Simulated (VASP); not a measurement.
# AlZn2Ga3O8 (P1) in VASP: a series of runs

The runs below take AlZn2Ga3O8 through single point, relaxation of volume and atoms at fixed shape, with PBEsol.

All numbers are computed with VASP 6.6.1; they aren't measurements. Logs are shortened: lines on timing, memory, paths and dates and some standing lists are left out, and cuts for length are marked.

## (1) The cell of the first run

The typed cell holds 56 atoms: a = 8.278 Å, b = 8.278 Å, c = 8.278 Å, α = 90.00°, β = 90.00°, γ = 90.00°.

## (2) Single point, PBEsol

INCAR

```
SYSTEM = AlZn2Ga3O8
ALGO = Normal
EDIFF = 1E-6
ENCUT = 700
GGA = PS
GGA_COMPAT = .False.
ISIF = 2
ISMEAR = -1
ISYM = -1
LASPH = .True.
LCHARG = .False.
LREAL = Auto
LWAVE = .False.
NBANDS = 262
NELM = 120
PREC = Accurate
SIGMA = 0.05
```

KPOINTS

```
explicit points
1
Reciprocal
  0.25000000   0.25000000   0.25000000 1
```

POSCAR

```
AlZn2Ga3O8
1.0
    8.2784420510      0.0000000000      0.0000000000
    0.0000000000      8.2784420510      0.0000000000
    0.0000000000      0.0000000000      8.2784420510
Zn Al O Ga
8 4 32 12
Direct
    0.8751120000      0.3729830000      0.3730050000
    0.3752160000      0.8770540000      0.3730540000
    0.3752750000      0.3732470000      0.8771450000
    0.1255670000      0.1213860000      0.1253280000
    0.8754020000      0.8770610000      0.8770490000
    0.6256070000      0.6292510000      0.1252650000
    0.6256750000      0.1213990000      0.6252000000
    0.1256800000      0.6294460000      0.6253830000
    0.5005820000      0.9975700000      0.0029460000
    0.7502970000      0.0000850000      0.2500930000
    0.2522960000      0.7521120000      0.0013520000
    0.9986050000      0.0011820000      0.4982510000
    0.5174210000      0.0074060000      0.2352980000
    0.7401690000      0.2312900000      0.2394230000
    0.5094440000      0.2297260000      0.0102060000
    0.7344520000      0.0065600000      0.0171840000
    0.0115680000      0.5135600000      0.2384820000
    0.2410080000      0.7418200000      0.2323720000
    0.0197610000      0.7431090000      0.0095580000
    0.2424720000      0.5191130000      0.0093660000
    0.0086730000      0.0091550000      0.7315910000
    0.2384250000      0.2373700000      0.7389020000
    0.0093370000      0.2323310000      0.5086410000
    0.2319810000      0.0085250000      0.5093280000
    0.2616270000      0.2613410000      0.2598170000
    0.4909750000      0.4880070000      0.2606170000
    0.4883480000      0.2592590000      0.4890600000
    0.2605860000      0.4897840000      0.4885020000
    0.5114090000      0.5111060000      0.7399470000
    0.7392600000      0.7399520000      0.7396410000
    0.5108370000      0.7409400000      0.5126630000
    0.7402480000      0.5125860000      0.5099520000
    0.7615210000      0.7691060000      0.2597630000
    0.9833380000      0.9932610000      0.2653360000
    0.9911790000      0.7697550000      0.4893630000
    0.7655040000      0.9926060000      0.4832320000
    0.7606850000      0.2603080000      0.7617600000
    0.9895890000      0.4888750000      0.7598860000
    0.9900380000      0.2602620000      0.9883310000
    0.7617510000      0.4889270000      0.9902000000
    0.2606960000      0.7607470000      0.7694690000
    0.4905840000      0.9900830000      0.7696450000
    0.4844800000      0.7663080000      0.9931340000
    0.2668130000      0.9840580000      0.9932270000
    0.7499460000      0.2473560000      0.0005640000
    0.0021970000      0.5017980000      0.9989390000
    0.5004190000      0.5001530000      0.5002380000
    0.2487540000      0.2487640000      0.4989200000
    0.2516030000      0.5018350000      0.2487310000
    0.5008020000      0.2473050000      0.2497150000
    0.7508670000      0.7529310000      0.4996930000
    0.2494070000      0.9988340000      0.7514150000
    0.7504670000      0.5002660000      0.7502150000
    0.0014770000      0.7540790000      0.2490150000
    0.9991820000      0.2486110000      0.7484930000
    0.5002090000      0.7507190000      0.7531220000
```

Potentials or basis: VASP PAW PBE potentials, release 64 (Zn, Al, O, Ga_d).

Run with:

```
cat potpaw_PBE.64/Zn/POTCAR potpaw_PBE.64/Al/POTCAR potpaw_PBE.64/O/POTCAR potpaw_PBE.64/Ga_d/POTCAR > POTCAR
mpirun -np 1 vasp_std > vasp.out
```

OUTCAR:

```text
SYSTEM = AlZn2Ga3O8
   EDIFF = 1E-6
   ENCUT = 700
   GGA = PS
   ISIF = 2
   ISMEAR = -1
   ISYM = -1
   LASPH = .True.
   LREAL = Auto
   NELM = 120
   PREC = Accurate

 ion  position               nearest neighbor table
   1  0.875  0.373  0.373-  14 1.96  23 1.96  32 1.97  17 1.97
   2  0.375  0.877  0.373-  18 1.96  13 1.96  24 1.97  31 1.97
   3  0.375  0.373  0.877-  22 1.96  15 1.96  29 1.97  20 1.97
   4  0.126  0.121  0.125-  25 1.96  34 1.96  44 1.96  39 1.97
   5  0.875  0.877  0.877-  30 1.96  16 1.96  19 1.96  21 1.97
   6  0.626  0.629  0.125-  33 1.96  43 1.96  26 1.97  40 1.97
   7  0.626  0.121  0.625-  37 1.96  36 1.96  42 1.97  27 1.97
   8  0.126  0.629  0.625-  41 1.96  35 1.96  38 1.97  28 1.97
   9  0.501  0.998  0.003-  43 1.92  15 1.92  13 1.93  42 1.93  44 1.94  16 1.94  11 2.89  50 2.91
                            56 2.91  10 2.91  45 2.92  52 2.94
  10  0.750  0.000  0.250-  33 1.92  14 1.92  13 1.93  16 1.93  34 1.93  36 1.94  12 2.91  50 2.91
                            51 2.91  45 2.91   9 2.91  54 2.91
  11  0.252  0.752  0.001-  18 1.92  41 1.92  44 1.93  43 1.93  19 1.93  20 1.93   9 2.89  56 2.90
                            52 2.91  49 2.91  54 2.92  46 2.93
  12  0.999  0.001  0.498-  23 1.92  35 1.92  34 1.93  21 1.93  36 1.94  24 1.94  51 2.90  54 2.91
                            10 2.91  55 2.91  48 2.91  52 2.95
  13  0.517  0.007  0.235-   9 1.93  10 1.93   2 1.96  50 1.99
  14  0.740  0.231  0.239-  10 1.92   1 1.96  45 1.98  50 1.99
  15  0.509  0.230  0.010-   9 1.92   3 1.96  50 1.99  45 2.00
  16  0.734  0.007  0.017-  10 1.93   9 1.94   5 1.96  45 2.00
  17  0.012  0.514  0.238-   1 1.97  46 1.99  49 1.99  54 1.99
  18  0.241  0.742  0.232-  11 1.92   2 1.96  54 1.99  49 1.99
[... 24 lines left out ...]
  43  0.484  0.766  0.993-   9 1.92  11 1.93   6 1.96  56 2.00
  44  0.267  0.984  0.993-  11 1.93   9 1.94   4 1.96  52 2.01
  45  0.750  0.247  0.001-  37 1.98  14 1.98  39 1.99  15 2.00  16 2.00  40 2.00  10 2.91  50 2.92
                             9 2.92
  46  0.002  0.502  0.999-  38 1.98  17 1.99  40 1.99  20 2.00  39 2.00  19 2.00  11 2.93
  47  0.500  0.500  0.500-  26 1.99  29 1.99  28 1.99  32 1.99  31 2.00  27 2.00
  48  0.249  0.249  0.499-  25 1.98  27 1.99  23 1.99  22 1.99  24 2.00  28 2.00  12 2.91
  49  0.252  0.502  0.249-  26 1.99  20 1.99  28 1.99  17 1.99  18 1.99  25 1.99  11 2.91
  50  0.501  0.247  0.250-  25 1.99  27 1.99  14 1.99  15 1.99  13 1.99  26 2.00   9 2.91  10 2.91
                            45 2.92
  51  0.751  0.753  0.500-  30 1.99  31 1.99  36 1.99  33 1.99  32 1.99  35 2.00  12 2.90  10 2.91

  52  0.249  0.999  0.751-  41 1.98  22 1.98  21 2.00  42 2.00  44 2.01  24 2.01  11 2.91  56 2.92
                             9 2.94  12 2.95
  53  0.750  0.500  0.750-  29 1.98  38 1.98  30 1.99  37 1.99  40 1.99  32 1.99
  54  0.001  0.754  0.249-  19 1.99  18 1.99  34 1.99  33 1.99  17 1.99  35 2.00  12 2.91  10 2.91
                            11 2.92
  55  0.999  0.249  0.748-  37 1.98  22 1.98  21 1.99  39 1.99  23 1.99  38 1.99  12 2.91
  56  0.500  0.751  0.753-  30 1.98  42 1.99  29 1.99  41 1.99  31 1.99  43 2.00  11 2.90   9 2.91
                            52 2.92

IMPORTANT INFORMATION: All symmetrisations will be switched off!
NOSYMM: (Re-)initialisation of all symmetry stuff for point group C_1.

----------------------------------------------------------------------------------------

                                     Primitive cell

  volume of cell :     567.3432

  direct lattice vectors                    reciprocal lattice vectors
     8.278442051  0.000000000  0.000000000     0.120795676  0.000000000  0.000000000
     0.000000000  8.278442051  0.000000000     0.000000000  0.120795676  0.000000000
     0.000000000  0.000000000  8.278442051     0.000000000  0.000000000  0.120795676

  length of vectors
     8.278442051  8.278442051  8.278442051     0.120795676  0.120795676  0.120795676

  position of ions in fractional coordinates (direct lattice)
[... 51 lines left out ...]
   TEBEG  =    0.0;   TEEND  =   0.0 temperature during run
   PSTRESS=    0.0 pullay stress
   NELECT =     456.0000    total number of electrons
   NUPDOWN=      -1.0000    fix difference up-down
   EMIN   =  10.00;   EMAX   =-10.00  energy-range for DOS
   EFERMI =   0.00;   METHOD = LEGACY
   ISMEAR =    -1;   SIGMA  =   0.05  broadening in eV -4-tet -1-fermi 0-gaus
   EFERMI_NEDOS =   21; number of points for ismear=-14 and -15
   IALGO  =     38    algorithm
   IMIX   =      4    mixing-type and parameters
     AMIX     =   0.40;   BMIX     =  1.00
     AMIX_MAG =   1.60;   BMIX_MAG =  1.00
  volume/ion in A,a.u.               =      10.13        68.37
  Fermi-wavevector in a.u.,A,eV,Ry     =   1.522116  2.876383 31.522494  2.316838
  Thomas-Fermi vector in A             =   2.630739
   LORBIT       =      0    0 simple, 1 ext, 2 COOP (PROOUT), +10 PAW based schemes
   GGA     = PS    functional components
   LHFCALC =     F    Hartree Fock is set to
   AEXX    =    0.0000 exact exchange contribution
   IVDW    =     0    specifies the selected vdW correction
   LEPSILON=     F    determine dielectric tensor
   LRPA    =     F    only Hartree local field effects (RPA)
 non-spin polarized calculation
  energy-cutoff  :      700.00
  volume of cell :      567.34
 maximum number of plane-waves:     23907
 NGX is ok and might be reduce to    72

 number of electron     455.9999995 magnetization

 Free energy of the ion-electron system (eV)
  ---------------------------------------------------
  ext. energy  EPLUGINS =         0.00000000
  ---------------------------------------------------
  free energy    TOTEN  =      -351.23437608 eV

  energy without entropy =     -351.23437608  energy(sigma->0) =     -351.23437608

 E-fermi :   4.5195     XC(G=0): -11.9163

 val. band max:        3.2581496859   @ k =   0.2500   0.2500   0.2500
 cond. band min:       7.2144986625   @ k =   0.2500   0.2500   0.2500
 fundamental gap:      3.9563489766
 Fermi energy:         4.5195301736

 k-point     1 :       0.2500    0.2500    0.2500
  band No.  band energies     occupation
      1     -15.3221      2.00000
      2     -14.9713      2.00000
      3     -14.9636      2.00000
      4     -14.9522      2.00000
      5     -14.4807      2.00000
      6     -14.4634      2.00000
[... 232 lines left out ...]
    239      10.1093      0.00000
    240      10.1858      0.00000
 [bands above 240 left out]

------------------------ aborting loop because EDIFF is reached ----------------------------------------

  FORCE on cell =-STRESS in cart. coord.  units (eV):
  Direction    XX          YY          ZZ          XY          YZ          ZX
  --------------------------------------------------------------------------------------
  -------------------------------------------------------------------------------------
  Total        1.4903139      1.7179649      1.6405212     -1.9686836     -0.7531455     -2.1204453
  in kB        4.2086468      4.8515336      4.6328324     -5.5595632     -2.1268831     -5.9881383
  external PRESSURE =       4.5643376 kB  Pullay stress =       0.0000000 kB

 VOLUME and BASIS-vectors are now :
 -----------------------------------------------------------------------------
  energy-cutoff  :      700.00
  volume of cell :      567.34
      direct lattice vectors                 reciprocal lattice vectors
     8.278442051  0.000000000  0.000000000     0.120795676  0.000000000  0.000000000
     0.000000000  8.278442051  0.000000000     0.000000000  0.120795676  0.000000000
     0.000000000  0.000000000  8.278442051     0.000000000  0.000000000  0.120795676

 POSITION                                       TOTAL-FORCE (eV/Angst)
 -----------------------------------------------------------------------------------
      7.24456      3.08772      3.08790         0.008711     -0.000813     -0.003336
      3.10620      7.26064      3.08831        -0.007521      0.003686     -0.001986
      3.10669      3.08990      7.26139        -0.009034     -0.000103      0.006604
      1.03950      1.00489      1.03752        -0.000396     -0.005496     -0.001851
      7.24696      7.26070      7.26060         0.010288      0.004344      0.000709
      5.17905      5.20922      1.03700        -0.003391      0.001494     -0.003367
[... 48 lines left out ...]
      8.27167      2.05811      6.19636         0.007111     -0.002800      0.001818
      4.14095      6.21478      6.23468        -0.009051      0.000333      0.004155
 -----------------------------------------------------------------------------------
    total drift:                                0.008974     -0.000607      0.008127

  FREE ENERGIE OF THE ION-ELECTRON SYSTEM (eV)
  ---------------------------------------------------
  free  energy   TOTEN  =      -351.2343760757 eV

  energy  without entropy=     -351.2343760756  energy(sigma->0) =     -351.23437608
```

Run time: 8.9 min. Hardware: 1 thread of Intel Xeon Platinum 8488C (Sapphire Rapids), shared host; peak memory 0.84 GiB.

Results:

| Item | Value |
| --- | --- |
| Free energy | -351.2344 eV |
| Pressure | 0.5 GPa |
| Largest force | 0.056 eV/Å |
| Band gap on the k mesh | 3.96 eV |

Forces on the atoms (eV/Å):
```
Zn   0.009 -0.001 -0.003
Zn  -0.008  0.004 -0.002
Zn  -0.009  0.000  0.007
Zn   0.000 -0.005 -0.002
Zn   0.010  0.004  0.001
Zn  -0.003  0.001 -0.003
Zn   0.001 -0.005 -0.002
Zn   0.001  0.007  0.000
Al  -0.007 -0.004 -0.005
Al   0.005 -0.003 -0.002
Al  -0.003  0.004 -0.002
Al   0.003  0.001 -0.002
O    0.041  0.002 -0.033
O   -0.002 -0.038  0.002
O    0.007 -0.033  0.002
O   -0.042  0.007  0.033
O   -0.002  0.004 -0.002
O   -0.003 -0.010 -0.035
O    0.032 -0.005  0.007
O    0.001  0.036  0.001
O    0.001  0.002 -0.040
O    0.000 -0.001 -0.003
O   -0.002 -0.038  0.001
O   -0.033  0.002  0.004
O    0.010  0.010  0.003
O    0.001 -0.011  0.002
O   -0.002  0.007 -0.004
O    0.004 -0.004 -0.006
O    0.007  0.006 -0.001
O   -0.004 -0.005 -0.007
O    0.009 -0.007  0.005
O   -0.006  0.004  0.001
O    0.000  0.035  0.003
O   -0.043 -0.002  0.036
O   -0.006  0.033 -0.003
O    0.030  0.001 -0.038
O    0.001  0.006  0.004
O   -0.007 -0.006  0.003
O   -0.008  0.006 -0.005
O   -0.001 -0.007  0.002
O    0.004 -0.002  0.037
O    0.002 -0.001  0.037
O   -0.031  0.033  0.003
O    0.040 -0.031 -0.006
Ga   0.006 -0.006 -0.003
Ga   0.009  0.001 -0.001
Ga   0.001  0.005  0.006
Ga  -0.008 -0.005  0.002
Ga  -0.007  0.003 -0.003
Ga  -0.009 -0.008  0.001
Ga   0.001  0.009  0.000
Ga  -0.007 -0.004  0.000
Ga   0.011  0.004  0.004
Ga   0.007  0.008 -0.001
Ga   0.007 -0.003  0.002
Ga  -0.009  0.000  0.004
```

Caveat: the PAW data sets were made with another functional, which shifts forces and pressure a little; a shifted mesh leaves out Γ, where band edges can lie. A k mesh can miss the band edges.

(Part 1 of 2 ends here.)
